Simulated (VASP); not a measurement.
# MoSeS (v_r2.b) in VASP: single point with PBEsol+D4

Aim: the single point of MoSeS (v_r2.b) with PBEsol+D4.

Everything below comes from runs of VASP 6.6.1. Logs are shortened: lines on timing, memory, paths and dates and some standing lists are left out, and cuts for length are marked.

### 1 The cell of the first run

The cell holds a slab with vacuum, 3 atoms: a = 3.155 Å, b = 3.155 Å, c = 24.520 Å, α = 90.00°, β = 90.00°, γ = 120.00°.

### 2 Single point, PBEsol+D4

Input file INCAR:

```
SYSTEM = MoSeS
PREC = Accurate
ENCUT = 400
EDIFF = 1E-6
ISMEAR = 0
SIGMA = 0.04
LREAL = .False.
LASPH = .True.
NELM = 120
ALGO = Normal
ISIF = 2
LWAVE = .False.
LCHARG = .False.
LDIPOL = .True.
IDIPOL = 3
DIPOL = 0.5 0.5 0.634
GGA = PS
IVDW = 13
NBANDS = 20
GGA_COMPAT = .False.
NELMDL = -8
```

Input file KPOINTS:

```
Automatic mesh
0
Gamma
  12 12 1
  0 0 0
```

Input file POSCAR:

```
MoSeS
1.0
    3.1552996899      0.0000000000      0.0000000000
   -1.5776498450      2.7325696880      0.0000000000
    0.0000000000      0.0000000000     24.5200000000
S Mo Se
1 1 1
Direct
    0.6666666667      0.3333333333      0.5692719951
    0.3333333333      0.6666666667      0.6319654590
    0.6666666667      0.3333333333      0.7018172379
```

Potentials or basis: VASP PAW PBE potentials, release 64 (S, Mo_sv, Se).

Command:

```
> cat potpaw_PBE.64/S/POTCAR potpaw_PBE.64/Mo_sv/POTCAR potpaw_PBE.64/Se/POTCAR > POTCAR
> mpirun -np 1 vasp_std > vasp.out
```

OUTCAR:

```text
SYSTEM = MoSeS
   PREC = Accurate
   ENCUT = 400
   EDIFF = 1E-6
   ISMEAR = 0
   LREAL = .False.
   LASPH = .True.
   NELM = 120
   ISIF = 2
   GGA = PS
   IVDW = 13
   NELMDL = -8

 ion  position               nearest neighbor table
   1  0.667  0.333  0.569-   2 2.38   2 2.38   2 2.38
   2  0.333  0.667  0.632-   1 2.38   1 2.38   1 2.38   3 2.50   3 2.50   3 2.50
   3  0.667  0.333  0.702-   2 2.50   2 2.50   2 2.50

  LATTYP: Found a hexagonal cell.
 ALAT       =     3.1552996899
 C/A-ratio  =     7.7710526447

  Lattice vectors:

 A1 = (   3.1552996899,   0.0000000000,   0.0000000000)
 A2 = (  -1.5776498450,   2.7325696880,   0.0000000000)
 A3 = (   0.0000000000,   0.0000000000,  24.5200000000)

Analysis of symmetry for initial positions (statically):
=====================================================================
 Subroutine PRICEL returns:
 Original cell was already a primitive cell.

 Routine SETGRP: Setting up the symmetry group for a
 hexagonal supercell.

 Subroutine GETGRP returns: Found  6 space group operations
 (whereof  6 operations were pure point group operations)
 out of a pool of 24 trial point group operations.

The static configuration has the point symmetry C_3v.

Analysis of symmetry for dynamics (positions and initial velocities):
=====================================================================
 Subroutine PRICEL returns:
 Original cell was already a primitive cell.

 Routine SETGRP: Setting up the symmetry group for a
 hexagonal supercell.

 Subroutine GETGRP returns: Found  6 space group operations
 (whereof  6 operations were pure point group operations)
 out of a pool of 24 trial point group operations.

The dynamic configuration has the point symmetry C_3v.

 Subroutine INISYM returns: Found  6 space group operations
 (whereof  6 operations are pure point group operations),
 and found     1 'primitive' translations

----------------------------------------------------------------------------------------

                                     Primitive cell

  volume of cell :     211.4133

  direct lattice vectors                    reciprocal lattice vectors
     3.155299690  0.000000000  0.000000000     0.316927106  0.182977950  0.000000000
    -1.577649845  2.732569688  0.000000000     0.000000000  0.365955900  0.000000000
     0.000000000  0.000000000 24.520000000     0.000000000  0.000000000  0.040783034

  length of vectors
     3.155299690  3.155299690 24.520000000     0.365955900  0.365955900  0.040783034

  position of ions in fractional coordinates (direct lattice)
     0.666666667  0.333333333  0.569271995
     0.333333333  0.666666667  0.631965459
     0.666666667  0.333333333  0.701817238

  ion indices of the primitive-cell ions
   primitive index   ion index
                 1           1
                 2           2
                 3           3

----------------------------------------------------------------------------------------

 KPOINTS: Automatic mesh

Automatic generation of k-mesh.
 Grid dimensions read from file:
 generate k-points for:   12   12    1

 Generating k-lattice:

  Cartesian coordinates                     Fractional coordinates (reciprocal lattice)
     0.026410592  0.015248163  0.000000000     0.083333333  0.000000000  0.000000000
     0.000000000  0.030496325  0.000000000     0.000000000  0.083333333  0.000000000
     0.000000000  0.000000000  0.040783034     0.000000000  0.000000000  1.000000000

  Length of vectors
     0.030496325  0.030496325  0.040783034

  Shift w.r.t. Gamma in fractional coordinates (k-lattice)
     0.000000000  0.000000000  0.000000000

 Subroutine IBZKPT returns following result:
 ===========================================

 Found     19 irreducible k-points:

 Following reciprocal coordinates:
            Coordinates               Weight
  0.000000  0.000000  0.000000      1.000000
  0.083333  0.000000  0.000000      6.000000
  0.166667  0.000000  0.000000      6.000000
  0.250000  0.000000  0.000000      6.000000
  0.333333  0.000000  0.000000      6.000000
  0.416667  0.000000  0.000000      6.000000
[... 11 lines left out ...]
  0.333333  0.250000  0.000000     12.000000
  0.333333  0.333333  0.000000      2.000000
   k-points           NKPTS =     19   k-points in BZ     NKDIM =     19   number of bands    NBANDS=     20
   number of dos      NEDOS =    301   number of ions     NIONS =      3
   total plane-waves  NPLWV =  92160
   dimension x,y,z NGX =    24 NGY =   24 NGZ =  160
   dimension x,y,z NGXF=    48 NGYF=   48 NGZF=  320
   ions per type =               1   1   1
   NGX,Y,Z   is equivalent  to a cutoff of  12.65, 12.65, 10.85 a.u.
   NGXF,Y,Z  is equivalent  to a cutoff of  25.29, 25.29, 21.70 a.u.
 SYSTEM =  MoSeS
   PREC   = accura    normal or accurate (medium, high low for compatibility)
   ISTART =      0    job   : 0-new  1-cont  2-samecut
   ICHARG =      2    charge: 1-file 2-atom 10-const
   ISPIN  =      1    spin polarized calculation?
   LNONCOLLINEAR =      F non collinear calculations
   LSORBIT =      F    spin-orbit coupling
   LASPH  =      T    aspherical Exc in radial PAW
   ENCUT  =  400.0 eV  29.40 Ry    5.42 a.u.   5.15  5.15 39.99*2*pi/ulx,y,z
   NELM   =    120;   NELMIN=  2; NELMDL= -8     # of ELM steps
   EDIFF  = 0.1E-05   stopping-criterion for ELM
   LREAL  =      F    real-space projection
   EDIFFG = 0.1E-04   stopping-criterion for IOM
   NSW    =      0    number of steps for IOM
   IBRION =     -1    ionic relax: 0-MD 1-quasi-New 2-CG
   NFREE  =      0    steps in history (QN), initial steepest desc. (CG)
   ISIF   =      2    stress and relaxation
   ISYM   =      2    0-nonsym 1-usesym 2-fastsym
   POTIM  = 0.5000    time-step for ionic-motion
   TEBEG  =    0.0;   TEEND  =   0.0 temperature during run
   PSTRESS=    0.0 pullay stress
   NELECT =      26.0000    total number of electrons
   NUPDOWN=      -1.0000    fix difference up-down
   EMIN   =  10.00;   EMAX   =-10.00  energy-range for DOS
   EFERMI =   0.00;   METHOD = LEGACY
   ISMEAR =     0;   SIGMA  =   0.04  broadening in eV -4-tet -1-fermi 0-gaus
   EFERMI_NEDOS =   21; number of points for ismear=-14 and -15
   IALGO  =     38    algorithm
   IMIX   =      4    mixing-type and parameters
     AMIX     =   0.40;   BMIX     =  1.00
     AMIX_MAG =   1.60;   BMIX_MAG =  1.00
  volume/ion in A,a.u.               =      70.47       475.56
  Fermi-wavevector in a.u.,A,eV,Ry     =   0.814120  1.538464  9.017827  0.662792
  Thomas-Fermi vector in A             =   1.923969
   LORBIT       =      0    0 simple, 1 ext, 2 COOP (PROOUT), +10 PAW based schemes
   GGA     = PS    functional components
   LHFCALC =     F    Hartree Fock is set to
   AEXX    =    0.0000 exact exchange contribution
   IVDW    =    13    specifies the selected vdW correction
   LEPSILON=     F    determine dielectric tensor
   LRPA    =     F    only Hartree local field effects (RPA)
 non-spin polarized calculation
 Gauss-broadening in eV      SIGMA  =   0.04
  energy-cutoff  :      400.00
  volume of cell :      211.41
 maximum number of plane-waves:      3862
 NGX is ok and might be reduce to    24
   NGX = 11   NGY = 11   NGZ = 79

 dipolmoment           0.000000      0.000000      0.000016 electrons x Angstroem

 number of electron      26.0000000 magnetization

 dipolmoment           0.000000      0.000000     -0.034118 electrons x Angstroem

 Free energy of the ion-electron system (eV)
  ---------------------------------------------------
  ext. energy  EPLUGINS =         0.00000000
  ---------------------------------------------------
  free energy    TOTEN  =       -22.45824305 eV

  energy without entropy =      -22.45824305  energy(sigma->0) =      -22.45824305

 E-fermi :  -2.2173     XC(G=0):  -3.2904

 val. band max:       -2.4022022812   @ k =   0.3333   0.3333   0.0000
 cond. band min:      -0.7158681963   @ k =   0.1667   0.1667   0.0000
 fundamental gap:      1.6863340849
 Fermi energy:        -2.2172848148

 k-point     1 :       0.0000    0.0000    0.0000
  band No.  band energies     occupation
      1     -63.0225      2.00000
      2     -37.2760      2.00000
      3     -36.9738      2.00000
      4     -36.9738      2.00000
      5     -16.9402      2.00000
      6     -15.5634      2.00000
[... 12 lines left out ...]
     19       3.2175      0.00000
     20       3.2320      0.00000

 k-point     2 :       0.0833    0.0000    0.0000
  band No.  band energies     occupation
      1     -63.0196      2.00000
      2     -37.2703      2.00000
      3     -37.0021      2.00000
      4     -36.9801      2.00000
      5     -16.8294      2.00000
      6     -15.5069      2.00000
[... 12 lines left out ...]
     19       3.3593      0.00000
     20       3.4051      0.00000

 k-point     3 :       0.1667    0.0000    0.0000
  band No.  band energies     occupation
      1     -63.0118      2.00000
      2     -37.2546      2.00000
      3     -37.0791      2.00000
      4     -36.9976      2.00000
      5     -16.5115      2.00000
      6     -15.3457      2.00000
[... 12 lines left out ...]
     19       3.7728      0.00000
     20       3.8241      0.00000

 k-point     4 :       0.2500    0.0000    0.0000
  band No.  band energies     occupation
      1     -63.0011      2.00000
      2     -37.2329      2.00000
      3     -37.1830      2.00000
      4     -37.0215      2.00000
      5     -16.0324      2.00000
      6     -15.1064      2.00000
[... 314 lines left out ...]
 k-point    18 :       0.3333    0.2500    0.0000
  band No.  band energies     occupation
      1     -62.9756      2.00000
      2     -37.3146      2.00000
      3     -37.1888      2.00000
      4     -37.1815      2.00000
      5     -14.6059      2.00000
      6     -14.3500      2.00000
[... 12 lines left out ...]
     19       5.6195      0.00000
     20       6.6921      0.00000

 k-point    19 :       0.3333    0.3333    0.0000
  band No.  band energies     occupation
      1     -62.9742      2.00000
      2     -37.2832      2.00000
      3     -37.2374      2.00000
      4     -37.1786      2.00000
      5     -14.5186      2.00000
      6     -14.2860      2.00000
[... 12 lines left out ...]
     19       4.7641      0.00000
     20       7.0632      0.00000

------------------------ aborting loop because EDIFF is reached ----------------------------------------

 vacuum level on the upper side and lower side of the slab       (xc-potential included)        -0.357         0.341

  DFT-D4 for vdW energy calculation

  Edisp (eV):   -0.55103

  FORCE on cell =-STRESS in cart. coord.  units (eV):
  Direction    XX          YY          ZZ          XY          YZ          ZX
  --------------------------------------------------------------------------------------
  -------------------------------------------------------------------------------------
  Total       0.83533     0.83533     0.02400    -0.00000     0.00000    -0.00000
  in kB       6.33048     6.33048     0.18192    -0.00000     0.00000    -0.00000
  external pressure =        4.28 kB  Pullay stress =        0.00 kB

 VOLUME and BASIS-vectors are now :
 -----------------------------------------------------------------------------
  energy-cutoff  :      400.00
  volume of cell :      211.41
      direct lattice vectors                 reciprocal lattice vectors
     3.155299690  0.000000000  0.000000000     0.316927106  0.182977950  0.000000000
    -1.577649845  2.732569688  0.000000000     0.000000000  0.365955900  0.000000000
     0.000000000  0.000000000 24.520000000     0.000000000  0.000000000  0.040783034

 POSITION                                       TOTAL-FORCE (eV/Angst)
 -----------------------------------------------------------------------------------
      1.57765      0.91086     13.95855         0.000000      0.000000     -0.027646
     -0.00000      1.82171     15.49579        -0.000000     -0.000000     -0.024299
      1.57765      0.91086     17.20856        -0.000000      0.000000      0.051946
 -----------------------------------------------------------------------------------
    total drift:                                0.000000      0.000000     -0.000187

  FREE ENERGIE OF THE ION-ELECTRON SYSTEM (eV)
  ---------------------------------------------------
  free  energy   TOTEN  =       -23.0092760991 eV

  energy  without entropy=      -23.0092760991  energy(sigma->0) =      -23.00927610

 vacuum level on the upper side and lower side of the slab         2.843         3.559
```

Run time: 40 s. Hardware: 1 thread of Intel Xeon 6975P-C (Granite Rapids), shared host; peak memory 0.29 GiB.

Results:

- Free energy: -23.0093 eV
- Largest force: 0.052 eV/Å
- Band gap on the k mesh: 1.69 eV, indirect (least direct gap 1.88 eV)
- Dispersion energy per atom: -0.184 eV

Forces in eV/Å, atoms in the order of the input:
```
S    0.000  0.000 -0.028
Mo   0.000  0.000 -0.024
Se   0.000  0.000  0.052
```

Levels at points of the mesh, in eV from the valence-band top:
| k point | band 10 | band 11 | band 12 | band 13 | band 14 | band 15 | band 16 | band 17 |
| --- | --- | --- | --- | --- | --- | --- | --- | --- |
| (0.00, 0.00, 0.00) | -2.18 | -1.05 | -1.05 | -0.25 | 3.07 | 3.07 | 3.45 | 3.45 |
| (0.50, 0.00, 0.00) | -2.99 | -2.07 | -0.69 | -0.54 | 2.41 | 2.74 | 3.84 | 4.44 |

Caveat: the PAW data sets were made with another functional, which shifts forces and pressure a little.
